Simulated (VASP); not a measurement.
**Hf2CO2: single point with PBEsol**

System: Hf2CO2, a slab with vacuum.

```xyz
5
Lattice="3.1915 0.0000 0.0000 -1.5958 2.7639 0.0000 0.0000 0.0000 26.3000" Properties=species:S:1:pos:R:3 pbc="T T T"
O     0.0000    1.8426   13.9771
O     1.5958    0.9213   18.6358
Hf    1.5958    0.9213   14.9299
Hf    0.0000    1.8426   17.6807
C     0.0000    0.0000   16.3055
```

* Program: VASP 6.6.1
* Task: single point
* Functional: PBEsol
* Potentials or basis: VASP PAW PBE potentials, release 64 (O, Hf_pv, C)
* Cutoff: 520 eV
* k mesh: 12 × 12 × 1
* Occupations: gaussian, width 0.04 eV
* Spin: no spin polarisation
* Dipole correction: yes
* Further INCAR settings: ALGO = Normal; EDIFF = 1e-06; NBANDS = 26; NELMDL = -8

```
Largest force          : 0.181 eV/Å
Band gap on the k mesh : 0.81 eV (least direct gap 1.91 eV)
```

Forces on the atoms (eV/Å):
```
O    0.000  0.000  0.145
O    0.000  0.000 -0.181
Hf   0.000  0.000 -0.069
Hf   0.000  0.000  0.108
C    0.000  0.000 -0.002
```

Levels at points of the mesh, in eV from the valence-band top:
| k point | band 14 | band 15 | band 16 | band 17 | band 18 | band 19 | band 20 | band 21 | band 22 | band 23 |
| --- | --- | --- | --- | --- | --- | --- | --- | --- | --- | --- |
| (0.00, 0.00, 0.00) | -4.78 | -4.54 | -1.58 | 0.00 | 0.00 | 2.33 | 2.33 | 2.56 | 4.00 | 4.00 |
| (0.50, 0.00, 0.00) | -3.91 | -3.81 | -3.31 | -1.62 | -1.09 | 0.81 | 3.45 | 5.07 | 5.23 | 5.59 |

Wall time 5.6 min on 1 thread of AMD EPYC 7R43 64-Core Processor (Zen 3), with other jobs on the host, peak memory 0.34 GiB.

Caveat: the PAW data sets were made with another functional, which shifts forces and pressure a little; spin-orbit coupling is left out, which moves the levels of the heavy elements.
